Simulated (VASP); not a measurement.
# CuCl (F-43m) in VASP: single point with HSE06

Aim: the single point of CuCl with HSE06.

Everything below comes from runs of VASP 6.6.1. Logs are shortened: lines on timing, memory, paths and dates and some standing lists are left out, and cuts for length are marked.

## 1. The cell of the first run

Symmetry: F-43m, No. 216, cubic system. The conventional cell has a = 5.449 Å, b = 5.449 Å, c = 5.449 Å, α = 90.00°, β = 90.00°, γ = 90.00°. Cu (site symmetry -43m) has 4 Cl at 2.36 Å within 3.1 Å. Cl (site symmetry -43m) has 4 Cu at 2.36 Å within 3.1 Å.

## 2. Single point, HSE06

Contents of POSCAR:

```
CuCl
1.0
    1.9265841354      1.1123138692      3.1460320469
   -1.9265841354      1.1123138692      3.1460320469
    0.0000000000     -2.2246277384      3.1460320469
Cu Cl
1 1
Direct
    0.9914958157      0.9914958157      0.9914958157
    0.2415041843      0.2415041843      0.2415041843
```

Contents of INCAR.step1:

```
ALGO = Normal
EDIFF = 1E-5
ENCUT = 520
GGA = PE
GGA_COMPAT = F
ISIF = 2
ISMEAR = -1
LASPH = T
LCHARG = F
LREAL = F
LWAVE = T
NBANDS = 16
NELM = 120
PREC = Accurate
SIGMA = 0.02
```

Contents of INCAR.step2:

```
ALGO = Normal
EDIFF = 1E-6
ENCUT = 520
GGA = PE
GGA_COMPAT = F
HFSCREEN = 0.2079
ISIF = 2
ISMEAR = -1
ISTART = 1
LASPH = T
LCHARG = F
LHFCALC = T
LREAL = F
LWAVE = F
NBANDS = 16
NELM = 120
PREC = Accurate
PRECFOCK = Normal
SIGMA = 0.02
```

Contents of KPOINTS:

```
k-points
0
Gamma
  6 6 6
```

Potentials or basis: VASP PAW PBE potentials, release 64 (Cu, Cl).

Launch:

```
cat potpaw_PBE.64/Cu/POTCAR potpaw_PBE.64/Cl/POTCAR > POTCAR
cp INCAR.step1 INCAR
mpirun -np 1 vasp_std > vasp.out
cp INCAR.step2 INCAR
mpirun -np 1 vasp_std > vasp.out
```

OUTCAR:

```text
EDIFF = 1E-6
   ENCUT = 520
   GGA = PE
   HFSCREEN = 0.2079
   ISIF = 2
   ISMEAR = -1
   ISTART = 1
   LASPH = T
   LHFCALC = T
   LREAL = F
   NELM = 120
   PREC = Accurate
   PRECFOCK = Normal

 ion  position               nearest neighbor table
   1  0.991  0.991  0.991-   2 2.36   2 2.36   2 2.36   2 2.36
   2  0.242  0.242  0.242-   1 2.36   1 2.36   1 2.36   1 2.36

  LATTYP: Found a trigonal (rhomboedric) cell.
 ALAT       =     3.8531138336
 COS(alpha) =     0.4999858718

  Lattice vectors:

 A1 = (   1.9265841354,   1.1123138692,   3.1460320469)
 A2 = (  -1.9265841354,   1.1123138692,   3.1460320469)
 A3 = (   0.0000000000,  -2.2246277384,   3.1460320469)

Analysis of symmetry for initial positions (statically):
=====================================================================
 Subroutine PRICEL returns:
 Original cell was already a primitive cell.

 Routine SETGRP: Setting up the symmetry group for a
 trigonal (rhombohedral) supercell.

 Subroutine GETGRP returns: Found  6 space group operations
 (whereof  6 operations were pure point group operations)
 out of a pool of 12 trial point group operations.

The static configuration has the point symmetry C_3v.

Analysis of symmetry for dynamics (positions and initial velocities):
=====================================================================
 Subroutine PRICEL returns:
 Original cell was already a primitive cell.

 Routine SETGRP: Setting up the symmetry group for a
 trigonal (rhombohedral) supercell.

 Subroutine GETGRP returns: Found  6 space group operations
 (whereof  6 operations were pure point group operations)
 out of a pool of 12 trial point group operations.

The dynamic configuration has the point symmetry C_3v.

 Subroutine INISYM returns: Found  6 space group operations
 (whereof  6 operations are pure point group operations),
 and found     1 'primitive' translations

----------------------------------------------------------------------------------------

                                     Primitive cell

  volume of cell :      40.4510

  direct lattice vectors                    reciprocal lattice vectors
     1.926584135  1.112313869  3.146032047     0.259526688  0.149837803  0.105953572
    -1.926584135  1.112313869  3.146032047    -0.259526688  0.149837803  0.105953572
     0.000000000 -2.224627738  3.146032047     0.000000000 -0.299675606  0.105953572

  length of vectors
     3.853113834  3.853113834  3.853113834     0.317854729  0.317854729  0.317854729

  position of ions in fractional coordinates (direct lattice)
     0.991495816  0.991495816  0.991495816
     0.241504184  0.241504184  0.241504184

  ion indices of the primitive-cell ions
   primitive index   ion index
                 1           1
                 2           2

----------------------------------------------------------------------------------------

 KPOINTS: k-points

Automatic generation of k-mesh.
 Grid dimensions read from file:
 generate k-points for:    6    6    6

 Generating k-lattice:

  Cartesian coordinates                     Fractional coordinates (reciprocal lattice)
     0.043254448  0.024972967  0.017658929     0.166666667  0.000000000 -0.000000000
    -0.043254448  0.024972967  0.017658929     0.000000000  0.166666667 -0.000000000
     0.000000000 -0.049945934  0.017658929    -0.000000000 -0.000000000  0.166666667

  Length of vectors
     0.052975788  0.052975788  0.052975788

  Shift w.r.t. Gamma in fractional coordinates (k-lattice)
     0.000000000  0.000000000  0.000000000

 Subroutine IBZKPT returns following result:
 ===========================================

 Found     32 irreducible k-points:

 Following reciprocal coordinates:
            Coordinates               Weight
  0.000000  0.000000  0.000000      1.000000
  0.166667  0.000000 -0.000000      6.000000
  0.166667  0.166667  0.166667      2.000000
  0.333333 -0.000000 -0.000000      6.000000
  0.333333  0.333333  0.333333      2.000000
  0.500000 -0.000000  0.000000      3.000000
[... 16 lines left out ...]
  0.500000  0.166667  0.500000      6.000000
 -0.333333  0.333333  0.000000      6.000000
 [... further k-points ...]
   k-points           NKPTS =     32   k-points in BZ     NKDIM =    216   number of bands    NBANDS=     16
   number of dos      NEDOS =    301   number of ions     NIONS =      2
   total plane-waves  NPLWV =  27000
   dimension x,y,z NGX =    30 NGY =   30 NGZ =   30
   dimension x,y,z NGXF=    60 NGYF=   60 NGZF=   60
   ions per type =               1   1
   NGX,Y,Z   is equivalent  to a cutoff of  12.94, 12.94, 12.94 a.u.
   NGXF,Y,Z  is equivalent  to a cutoff of  25.89, 25.89, 25.89 a.u.
 SYSTEM =  unknown system
   PREC   = accura    normal or accurate (medium, high low for compatibility)
   ISTART =      1    job   : 0-new  1-cont  2-samecut
   ICHARG =      0    charge: 1-file 2-atom 10-const
   ISPIN  =      1    spin polarized calculation?
   LNONCOLLINEAR =      F non collinear calculations
   LSORBIT =      F    spin-orbit coupling
   LASPH  =      T    aspherical Exc in radial PAW
   ENCUT  =  520.0 eV  38.22 Ry    6.18 a.u.   7.16  7.16  7.16*2*pi/ulx,y,z
   NELM   =    120;   NELMIN=  2; NELMDL=  0     # of ELM steps
   EDIFF  = 0.1E-05   stopping-criterion for ELM
   LREAL  =      F    real-space projection
   EDIFFG = 0.1E-04   stopping-criterion for IOM
   NSW    =      0    number of steps for IOM
   IBRION =     -1    ionic relax: 0-MD 1-quasi-New 2-CG
   NFREE  =      0    steps in history (QN), initial steepest desc. (CG)
   ISIF   =      2    stress and relaxation
   ISYM   =      3    0-nonsym 1-usesym 2-fastsym
   POTIM  = 0.5000    time-step for ionic-motion
   TEBEG  =    0.0;   TEEND  =   0.0 temperature during run
   PSTRESS=    0.0 pullay stress
   NELECT =      18.0000    total number of electrons
   NUPDOWN=      -1.0000    fix difference up-down
   EMIN   =  10.00;   EMAX   =-10.00  energy-range for DOS
   EFERMI =   0.00;   METHOD = LEGACY
   ISMEAR =    -1;   SIGMA  =   0.02  broadening in eV -4-tet -1-fermi 0-gaus
   EFERMI_NEDOS =   21; number of points for ismear=-14 and -15
   IALGO  =     38    algorithm
   IMIX   =      1    mixing-type and parameters
     AMIX     =   0.40;   BMIX     =  1.00
     AMIX_MAG =   1.60;   BMIX_MAG =  1.00
  volume/ion in A,a.u.               =      20.23       136.49
  Fermi-wavevector in a.u.,A,eV,Ry     =   1.249844  2.361862 21.253792  1.562110
  Thomas-Fermi vector in A             =   2.383866
   LORBIT       =      0    0 simple, 1 ext, 2 COOP (PROOUT), +10 PAW based schemes
   GGA     = PE    functional components
   LHFCALC =     T    Hartree Fock is set to
   PRECFOCK=normal    Normal, Fast or Accurate (Low or Medium for compatibility)
   ENCUT4O =  -1.0   cutoff for four orbital integrals eV
   NKREDX  =     1    reduce k-point grid by
   NKREDY  =     1    reduce k-point grid by
   NKREDZ  =     1    reduce k-point grid by
   AEXX    =    0.2500 exact exchange contribution
   HFSCREEN=    0.2079 screening length (either q_TF or 0.3 A-1)
   HFSCREENC=   0.2079 screening length for correlation (either q_TF or 0.3 A-1)
   ENCUTFOCK=  -1.0 apply spherical cutoff to Coloumb kernel
   IVDW    =     0    specifies the selected vdW correction
   LEPSILON=     F    determine dielectric tensor
   LRPA    =     F    only Hartree local field effects (RPA)
 non-spin polarized calculation
  energy-cutoff  :      520.00
  volume of cell :       40.45
 maximum number of plane-waves:      1113
 NGX is ok and might be reduce to    30
  NGX = 24; NGY = 24; NGZ = 24

 number of electron      17.9999997 magnetization

 Free energy of the ion-electron system (eV)
  ---------------------------------------------------
  ext. energy  EPLUGINS =         0.00000000
  ---------------------------------------------------
  free energy    TOTEN  =        -7.54979824 eV

  energy without entropy =       -7.54979824  energy(sigma->0) =       -7.54979824

 E-fermi :   2.8648     XC(G=0):  -7.6738

 val. band max:        2.4206750568   @ k =   0.0000   0.0000   0.0000
 cond. band min:       4.7273640017   @ k =   0.0000   0.0000   0.0000
 fundamental gap:      2.3066889449
 Fermi energy:         2.8647679607

 k-point     1 :       0.0000    0.0000    0.0000
  band No.  band energies     occupation
      1     -15.4088      2.00000
      2      -2.4335      2.00000
      3      -2.4335      2.00000
      4      -2.4333      2.00000
      5       0.6691      2.00000
      6       0.6691      2.00000
[... 8 lines left out ...]
     15      16.1488      0.00000
     16      17.1080      0.00000

 k-point     2 :       0.1667    0.0000   -0.0000
  band No.  band energies     occupation
      1     -15.3014      2.00000
      2      -2.8385      2.00000
      3      -2.4115      2.00000
      4      -2.4113      2.00000
      5       0.6582      2.00000
      6       0.6582      2.00000
[... 8 lines left out ...]
     15      15.3467      0.00000
     16      17.1465      0.00000

 k-point     3 :       0.1667    0.1667    0.1667
  band No.  band energies     occupation
      1     -15.3014      2.00000
      2      -2.8383      2.00000
      3      -2.4115      2.00000
      4      -2.4115      2.00000
      5       0.6582      2.00000
      6       0.6582      2.00000
[... 8 lines left out ...]
     15      15.3466      0.00000
     16      17.1464      0.00000

 k-point     4 :       0.3333   -0.0000   -0.0000
  band No.  band energies     occupation
      1     -15.0747      2.00000
      2      -3.5733      2.00000
      3      -2.3741      2.00000
      4      -2.3740      2.00000
      5       0.6848      2.00000
      6       0.6849      2.00000
[... 8 lines left out ...]
     15      15.8724      0.00000
     16      16.1873      0.00000
[... 324 lines left out ...]
 k-point    22 :       0.3333    0.3333   -0.1667
  band No.  band energies     occupation
      1     -14.8475      2.00000
      2      -3.7158      2.00000
      3      -2.6278      2.00000
      4      -2.3858      2.00000
      5       0.5366      2.00000
      6       0.7852      2.00000
[... 8 lines left out ...]
     15      17.7672      0.00000
     16      18.7448      0.00000

 k-point    23 :       0.5000    0.1667    0.5000
  band No.  band energies     occupation
      1     -14.8475      2.00000
      2      -3.7158      2.00000
      3      -2.6278      2.00000
      4      -2.3858      2.00000
      5       0.5367      2.00000
      6       0.7852      2.00000
[... 8 lines left out ...]
     15      17.7675      0.00000
     16      18.7451      0.00000

 k-point    24 :      -0.3333    0.3333    0.0000
  band No.  band energies     occupation
      1     -14.8447      2.00000
      2      -3.3755      2.00000
      3      -3.1272      2.00000
      4      -2.3523      2.00000
      5       0.4802      2.00000
      6       0.6844      2.00000
[... 8 lines left out ...]
     15      16.1565      0.00000
     16      20.0169      0.00000

 [... further k-points ...]
[... 5 lines left out ...]
  --------------------------------------------------------------------------------------
  -------------------------------------------------------------------------------------
  Total       -0.0952905     -0.0952905     -0.0953508      0.0000000     -0.0000000     -0.0000000
  in kB       -3.7742470     -3.7742470     -3.7766380      0.0000000     -0.0000000     -0.0000000
  external PRESSURE =      -3.7750440 kB  Pullay stress =       0.0000000 kB

 VOLUME and BASIS-vectors are now :
 -----------------------------------------------------------------------------
  energy-cutoff  :      520.00
  volume of cell :       40.45
      direct lattice vectors                 reciprocal lattice vectors
     1.926584135  1.112313869  3.146032047     0.259526688  0.149837803  0.105953572
    -1.926584135  1.112313869  3.146032047    -0.259526688  0.149837803  0.105953572
     0.000000000 -2.224627738  3.146032047     0.000000000 -0.299675606  0.105953572

 POSITION                                       TOTAL-FORCE (eV/Angst)
 -----------------------------------------------------------------------------------
      0.00000      0.00000      9.35783         0.000000      0.000000     -0.000063
      0.00000      0.00000      2.27934        -0.000000     -0.000000      0.000063
 -----------------------------------------------------------------------------------
    total drift:                               -0.000074      0.000109     -0.000261

  FREE ENERGIE OF THE ION-ELECTRON SYSTEM (eV)
  ---------------------------------------------------
  free  energy   TOTEN  =        -7.5497982438 eV

  energy  without entropy=       -7.5497982438  energy(sigma->0) =       -7.54979824
```

Wall time 2.2 h (1 thread of Intel Xeon 8259CL, shared host); peak memory 0.3 GiB.

Results:

| Item | Value |
| --- | --- |
| Free energy | -7.5498 eV |
| Pressure | -0.4 GPa |
| Band gap on the k mesh | 2.31 eV |

Levels at points of the mesh, in eV from the valence-band top:
| k point | band 5 | band 6 | band 7 | band 8 | band 9 | band 10 | band 11 | band 12 | band 13 | band 14 |
| --- | --- | --- | --- | --- | --- | --- | --- | --- | --- | --- |
| (0.00, 0.00, 0.00) | -1.75 | -1.75 | 0.00 | 0.00 | 0.00 | 2.31 | 8.68 | 8.68 | 8.68 | 13.73 |
| (0.50, 0.00, 0.00) | -1.69 | -1.69 | -1.63 | -0.63 | -0.63 | 4.78 | 8.60 | 9.07 | 9.07 | 13.81 |
| (0.50, 0.50, 0.50) | -1.69 | -1.69 | -1.63 | -0.63 | -0.63 | 4.78 | 8.60 | 9.07 | 9.07 | 13.81 |
| (0.50, 0.50, 0.00) | -1.83 | -1.58 | -1.53 | -1.32 | -1.32 | 5.06 | 6.39 | 10.62 | 13.09 | 13.09 |

Caveat: the PAW data sets were made with another functional, which shifts forces and pressure a little.
